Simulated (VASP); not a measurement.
# Te2Mo (Fm-3m) in VASP: settings compared, part 2 of 2

VASP 6.6.1.

### 3 Relaxation of cell and atoms, PBEsol

This run uses another cell than the first one, of 26.88 Å³/atom.

Contents of INCAR:

```
ALGO = Normal
EDIFF = 1E-7
EDIFFG = -0.01
ENCUT = 500
GGA = PS
GGA_COMPAT = False
IBRION = 2
ISIF = 3
ISMEAR = -1
LASPH = True
LCHARG = False
LREAL = False
LWAVE = False
NELM = 120
NELMIN = 4
NSW = 100
PREC = Accurate
SIGMA = 0.03
```

Contents of KPOINTS:

```
k-points
0
Gamma
  6 6 6
```

Contents of POSCAR:

```
Te2Mo
1.0
    0.0000000000      3.4290486400      3.4290486400
    3.4290486400      0.0000000000      3.4290486400
    3.4290486400      3.4290486400      0.0000000000
Te Mo
2 1
Direct
    0.7500000000      0.7500000000      0.7500000000
    0.2500000000      0.2500000000      0.2500000000
    0.0000000000      0.0000000000      0.0000000000
```

Potentials or basis: VASP PAW PBE potentials, release 64 (Te, Mo_sv).

Command:

```sh
$ cat potpaw_PBE.64/Te/POTCAR potpaw_PBE.64/Mo_sv/POTCAR > POTCAR
$ mpirun -np 1 vasp_std > vasp.out
```

OUTCAR:

```text
EDIFF = 1E-7
   EDIFFG = -0.01
   ENCUT = 500
   GGA = PS
   IBRION = 2
   ISIF = 3
   ISMEAR = -1
   LASPH = True
   LREAL = False
   NELM = 120
   NELMIN = 4
   NSW = 100
   PREC = Accurate

 ion  position               nearest neighbor table
   1  0.750  0.750  0.750-   3 2.97   3 2.97   3 2.97   3 2.97   2 3.43   2 3.43   2 3.43   2 3.43
                             2 3.43   2 3.43
   2  0.250  0.250  0.250-   3 2.97   3 2.97   3 2.97   3 2.97   1 3.43   1 3.43   1 3.43   1 3.43
                             1 3.43   1 3.43
   3  0.000  0.000  0.000-   1 2.97   1 2.97   1 2.97   1 2.97   2 2.97   2 2.97   2 2.97   2 2.97

  LATTYP: Found a face centered cubic cell.
 ALAT       =     6.8580972800

  Lattice vectors:

 A1 = (   0.0000000000,   3.4290486400,   3.4290486400)
 A2 = (   3.4290486400,   0.0000000000,   3.4290486400)
 A3 = (   3.4290486400,   3.4290486400,   0.0000000000)

Analysis of symmetry for initial positions (statically):
=====================================================================
 Subroutine PRICEL returns:
 Original cell was already a primitive cell.

 Routine SETGRP: Setting up the symmetry group for a
 face centered cubic supercell.

 Subroutine GETGRP returns: Found 48 space group operations
 (whereof 48 operations were pure point group operations)
 out of a pool of 48 trial point group operations.

The static configuration has the point symmetry O_h .

Analysis of symmetry for dynamics (positions and initial velocities):
=====================================================================
 Subroutine PRICEL returns:
 Original cell was already a primitive cell.

 Routine SETGRP: Setting up the symmetry group for a
 face centered cubic supercell.

 Subroutine GETGRP returns: Found 48 space group operations
 (whereof 48 operations were pure point group operations)
 out of a pool of 48 trial point group operations.

The dynamic configuration has the point symmetry O_h .

 Subroutine INISYM returns: Found 48 space group operations
 (whereof 48 operations are pure point group operations),
 and found     1 'primitive' translations
[... 111 lines left out ...]
  Thomas-Fermi vector in A             =   2.259237
   LORBIT       =      0    0 simple, 1 ext, 2 COOP (PROOUT), +10 PAW based schemes
   GGA     = PS    functional components
   LHFCALC =     F    Hartree Fock is set to
   AEXX    =    0.0000 exact exchange contribution
   IVDW    =     0    specifies the selected vdW correction
   LEPSILON=     F    determine dielectric tensor
   LRPA    =     F    only Hartree local field effects (RPA)
 conjugate gradient relaxation of ions
 non-spin polarized calculation
  energy-cutoff  :      500.00
  volume of cell :       80.64
 maximum number of plane-waves:      2085
   NGX = 17   NGY = 17   NGZ = 17

--------------------------------------- Ionic step        1  -------------------------------------------

 number of electron      25.9999998 magnetization

 Free energy of the ion-electron system (eV)
  ---------------------------------------------------
  ext. energy  EPLUGINS =         0.00000000
  ---------------------------------------------------
  free energy    TOTEN  =       -17.84498621 eV

  energy without entropy =      -17.83117453  energy(sigma->0) =      -17.83808037

------------------------ aborting loop because EDIFF is reached ----------------------------------------

  FORCE on cell =-STRESS in cart. coord.  units (eV):
  Direction    XX          YY          ZZ          XY          YZ          ZX
  --------------------------------------------------------------------------------------
  -------------------------------------------------------------------------------------
  Total       -5.2303005     -5.2303005     -5.2303005     -0.0000000     -0.0000000     -0.0000000
  in kB     -103.9169268   -103.9169268   -103.9169268     -0.0000000     -0.0000000     -0.0000000
  external PRESSURE =    -103.9169268 kB  Pullay stress =       0.0000000 kB
[... 24 lines left out ...]
--------------------------------------- Ionic step        2  -------------------------------------------

 number of electron      26.0000000 magnetization

 E-fermi :  11.0469     XC(G=0): -11.5206

 val. band max:       11.0304927238   @ k =  -0.3333   0.5000   0.1667
 cond. band min:      11.0934513391   @ k =  -0.3333   0.3333   0.0000
 fundamental gap:      0.0629586153
 Fermi energy:        11.0469356236

 k-point     1 :       0.0000    0.0000    0.0000
  band No.  band energies     occupation
      1     -49.0402      2.00000
      2     -23.2834      2.00000
      3     -23.2834      2.00000
      4     -23.2834      2.00000
      5      -3.8523      2.00000
      6       2.3313      2.00000
[... 382 lines left out ...]
--------------------------------------- Ionic step        4  -------------------------------------------

 number of electron      25.9999999 magnetization

 Free energy of the ion-electron system (eV)
  ---------------------------------------------------
  ext. energy  EPLUGINS =         0.00000000
  ---------------------------------------------------
  free energy    TOTEN  =       -18.22490454 eV

  energy without entropy =      -18.21313624  energy(sigma->0) =      -18.21902039

 E-fermi :   9.1760     XC(G=0): -10.9028

 val. band max:        9.1628786531   @ k =  -0.3333   0.3333   0.1667
 cond. band min:       9.2132392194   @ k =  -0.3333   0.5000   0.1667
 fundamental gap:      0.0503605664
 Fermi energy:         9.1760440195

 k-point     1 :       0.0000    0.0000    0.0000
  band No.  band energies     occupation
      1     -51.1905      2.00000
      2     -25.3545      2.00000
      3     -25.3545      2.00000
      4     -25.3545      2.00000
      5      -4.7830      2.00000
      6       0.1411      2.00000
[... 339 lines left out ...]
  FREE ENERGIE OF THE ION-ELECTRON SYSTEM (eV)
  ---------------------------------------------------
  free  energy   TOTEN  =       -18.2249045365 eV

  energy  without entropy=      -18.2131362379  energy(sigma->0) =      -18.21902039

 reached required accuracy - stopping structural energy minimisation
```

OSZICAR:

```text
N       E                     dE             d eps       ncg     rms          rms(c)
DAV:   1     0.150771945247E+03    0.15077E+03   -0.12111E+04   584   0.132E+03
DAV:   2    -0.125765262320E+02   -0.16335E+03   -0.16221E+03   714   0.300E+02
DAV:   3    -0.182452725818E+02   -0.56687E+01   -0.55899E+01   682   0.505E+01
[... 47 lines left out ...]
DAV:   4    -0.182248997228E+02    0.65850E-04   -0.32817E-04   571   0.146E-01    0.277E-02
DAV:   5    -0.182249017586E+02   -0.20359E-05   -0.90490E-06   692   0.228E-02    0.290E-02
DAV:   6    -0.182249048962E+02   -0.31375E-05   -0.58561E-06   606   0.111E-02    0.431E-03
DAV:   7    -0.182249045877E+02    0.30843E-06   -0.16863E-06   603   0.587E-03    0.472E-04
DAV:   8    -0.182249045365E+02    0.51190E-07   -0.28038E-08   272   0.120E-03
   4 F= -.18224905E+02 E0= -.18219020E+02  d E =-.379918E+00
```

CONTCAR:

```text
Te2Mo
   1.00000000000000
     0.0000000000000000    3.2780101707637330    3.2780101707637330
     3.2780101707637330   -0.0000000000000000    3.2780101707637330
     3.2780101707637330    3.2780101707637330   -0.0000000000000000
  Te              Mo
     2     1
Direct
     0.7500000000000000    0.7500000000000000    0.7500000000000000
     0.2500000000000000    0.2500000000000000    0.2500000000000000
     0.0000000000000000    0.0000000000000000    1.0000000000000000

  0.00000000E+00  0.00000000E+00  0.00000000E+00
  0.00000000E+00  0.00000000E+00  0.00000000E+00
  0.00000000E+00  0.00000000E+00  0.00000000E+00
```

Wall time 96 s (1 thread of AMD EPYC (Zen 3), shared host); peak memory 0.2 GiB.

Results:

```yaml
Free_energy: -18.2249 eV
Relaxed_volume: 23.48 Å³/atom
Relaxed_cell: a = 4.636 Å, b = 4.636 Å, c = 4.636 Å, α = 60.00°, β = 60.00°, γ = 60.00°
Space_group_after_relaxing_to_0.1_Å: Fm-3m (No. 225)
Energy_gained_by_relaxing: 126.6 meV/atom
Ionic_steps: 4
Pressure_after_relaxing: 0.0 GPa
Band_gap_on_the_k_mesh: zero (bands 13 and 14 overlap by 1.00 eV)
```

The path:
```
step  energy change (eV)  largest force (eV/Å)  pressure (GPa)  volume (Å³)
   1              0.0000                0.0000          -10.39        80.64
   2              0.0481                0.0000           18.19        61.96
   3             -0.3797                0.0000           -0.31        70.64
   4             -0.3799                0.0000           -0.02        70.45
```

Final structure:
```
CELL_PARAMETERS angstrom
0.00000 3.27801 3.27801
3.27801 0.00000 3.27801
3.27801 3.27801 0.00000
ATOMIC_POSITIONS crystal
Te 0.75000 0.75000 0.75000
Te 0.25000 0.25000 0.25000
Mo 0.00000 0.00000 0.00000
```

Caveat: the PAW data sets were made with another functional, which shifts forces and pressure a little; spin-orbit coupling is left out, which moves the levels of the heavy elements.

The gap in the log of VASP goes by the Fermi energy; the results here count the filled bands.